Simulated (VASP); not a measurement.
Wanted: the native input for a VASP 6.6.1 run.

```
Task                   : single point
Functional             : r2SCAN
Potentials or basis    : VASP PAW PBE potentials, release 64 (Hg, Te)
Cutoff                 : 520 eV
k mesh                 : 1 × 1 × 1
Occupations            : gaussian, width 0.02 eV
Spin                   : no spin polarisation
Dipole correction      : no
Further INCAR settings : ALGO = Normal; EDIFF = 1e-06; NBANDS = 36
```

Crystal: HgTe.

```
Hg Te
1.0
     4.64244    0.00600   -0.00079
    -2.31603    3.97189   -0.01288
    -0.00177   -0.03433   10.34840
Hg Te
3 3
Direct
  0.29206 0.28048 0.99477
  0.99329 0.68827 0.65326
  0.72694 0.97788 0.33837
  0.48695 0.47550 0.47800
  0.99824 0.51832 0.17566
  0.49915 0.98264 0.83729
```

The input as run:

POSCAR

```
HgTe
1.0
    4.6424429264      0.0059962511     -0.0007900577
   -2.3160285574      3.9718876761     -0.0128835687
   -0.0017688822     -0.0343290411     10.3483959056
Hg Te
3 3
Direct
    0.2920638526      0.2804832855     -0.0052256170
   -0.0067127915      0.6882725867      0.6532619996
    0.7269363640     -0.0221242107      0.3383654017
    0.4869528383      0.4755015998      0.4779970441
   -0.0017552248      0.5183156589      0.1756623985
    0.4991542618     -0.0173562254      0.8372897504
```

INCAR.step1

```
SYSTEM = HgTe
PREC     = Accurate       ! precision mode
ENCUT    = 520            ! plane-wave cutoff, eV
ISMEAR   = 0              ! smearing method
SIGMA    = 0.02           ! smearing width, eV
LREAL    = .FALSE.        ! projectors in reciprocal space
LASPH    = .TRUE.         ! aspherical terms in the spheres
NELM     = 60             ! most SCF steps
NBANDS   = 36             ! bands
GGA      = PE             ! functional
ALGO     = Normal         ! electronic algorithm
EDIFF    = 1E-4           ! SCF threshold, eV
LWAVE    = .TRUE.         ! write WAVECAR
LCHARG   = .FALSE.        ! write CHGCAR
```

INCAR.step2

```
SYSTEM = HgTe
PREC     = Accurate       ! precision mode
ENCUT    = 520            ! plane-wave cutoff, eV
EDIFF    = 1E-6           ! SCF threshold, eV
ISMEAR   = 0              ! smearing method
SIGMA    = 0.02           ! smearing width, eV
LREAL    = .FALSE.        ! projectors in reciprocal space
LASPH    = .TRUE.         ! aspherical terms in the spheres
NELM     = 60             ! most SCF steps
ALGO     = Normal         ! electronic algorithm
ISIF     = 2              ! what is computed and relaxed
LWAVE    = .FALSE.        ! write WAVECAR
LCHARG   = .FALSE.        ! write CHGCAR
METAGGA  = R2SCAN         ! meta-GGA
LMIXTAU  = .TRUE.       
NBANDS   = 36             ! bands
ISTART   = 1
```

KPOINTS

```
regular mesh
0
G
  1 1 1
  0 0 0
```

Potentials or basis: VASP PAW PBE potentials, release 64 (Hg, Te).

Command:

```bash
$ cat potpaw_PBE.64/Hg/POTCAR potpaw_PBE.64/Te/POTCAR > POTCAR
$ cp INCAR.step1 INCAR
$ mpirun -np 1 vasp_gam > vasp.out
$ cp INCAR.step2 INCAR
$ mpirun -np 1 vasp_gam > vasp.out
```

It gave:

| Quantity | Value |
| --- | --- |
| Pressure | 20.1 GPa |
| Largest force | 2.976 eV/Å |
| Band gap on the k mesh | 1.00 eV |

Caveat: the k points lie up to 1.58 Å⁻¹ apart; the PAW data sets were made with another functional, which shifts forces and pressure a little; spin-orbit coupling is left out, which moves the levels of the heavy elements.

Run time: 80 s on 1 thread of Intel Xeon 6975P-C, with other jobs on the host, peak memory 0.31 GiB.
